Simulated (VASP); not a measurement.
A run of VASP 6.6.1 is set up as follows.

File INCAR:

```
SYSTEM = Ti
ALGO = Normal ; EDIFF = 1E-6
ENCUT = 500 ; GGA_COMPAT = .False.
ISIF = 2 ; ISMEAR = 1
LASPH = .True. ; LCHARG = .False.
LREAL = .False. ; LWAVE = .False.
NBANDS = 12 ; NELM = 120
PREC = Accurate ; SIGMA = 0.1
```

File KPOINTS:

```
k-points
0
Gamma
  15 15 15
  0 0 0
```

File POSCAR:

```
Ti
1.0
    0.0000000000      2.0300000000      2.0300000000
    2.0300000000      0.0000000000      2.0300000000
    2.0300000000      2.0300000000      0.0000000000
Ti
1
Direct
    0.0000000000      0.0000000000      0.0000000000
```

Potentials or basis: VASP PAW LDA potentials, release 64 (Ti_sv).

Run with:

```console
$ cat potpaw_LDA.64/Ti_sv/POTCAR > POTCAR
$ mpirun -np 1 vasp_std > vasp.out
```

Task: Predict the pressure.

Result: -5.0 GPa.

Task: What does it give for the band gap on the k mesh?

Result: Zero (bands 6 and 7 overlap by 1.16 eV).

Caveat: the cell stands under tension.

The LDA single point behind this took 11 s of wall time on one MPI rank of Intel Xeon 8481C. The host was shared, so the time is rough.
